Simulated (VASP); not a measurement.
Here is a VASP 6.6.1 calculation.

Contents of INCAR:

```
PREC     = Accurate       # precision mode
ENCUT    = 520            # plane-wave cutoff, eV
EDIFF    = 1E-6           # SCF threshold, eV
ISMEAR   = 0              # smearing method
SIGMA    = 0.1            # smearing width, eV
LREAL    = False          # projectors in reciprocal space
LASPH    = True           # aspherical terms in the spheres
NELM     = 100            # most SCF steps
ALGO     = Normal         # electronic algorithm
ISIF     = 2              # what is computed and relaxed
LWAVE    = False          # write WAVECAR
LCHARG   = False          # write CHGCAR
LDIPOL   = True         
IDIPOL   = 3            
DIPOL    = 0.5 0.5 0.630
GGA      = PE             # functional
IVDW     = 12             # dispersion correction
NBANDS   = 11             # bands
```

Contents of KPOINTS:

```
regular mesh
0
Gamma
  4 4 1
```

The input POSCAR:

```
BH3
1.0
    5.7729299511      0.0000000000      0.0000000000
   -2.8864649755      4.9995039919      0.0000000000
    0.0000000000      0.0000000000     26.6190234734
B H
1 3
Direct
   -0.1522350497      0.1175820268      0.6232426933
   -0.0099297479      0.0083247434      0.6046256394
   -0.3524175943     -0.0896772731      0.6379525898
   -0.0107638595      0.2776548378      0.6546419453
```

Potentials or basis: VASP PAW PBE potentials, release 64 (B, H).

Run with:

```sh
$ cat potpaw_PBE.64/B/POTCAR potpaw_PBE.64/H/POTCAR > POTCAR
$ mpirun -np 1 vasp_std > vasp.out
```

Question: Predict the largest force.

Answer: 5.780 eV/Å.

Question: Estimate the gap between the frontier levels.

Answer: 3.19 eV (least direct gap 3.27 eV).

Forces in eV/Å, atoms in the order of the input:
```
B    4.066 -3.535  2.094
H   -1.917  1.461 -0.489
H   -1.098  1.154 -0.828
H   -1.051  0.920 -0.777
```

Time and hardware: the PBE+D3(BJ) single point behind this (4 atoms in its input) took 4.1 min of wall time on one MPI rank of AMD EPYC 7R43 (Zen 3). The host was shared with other jobs, which can slow a run.
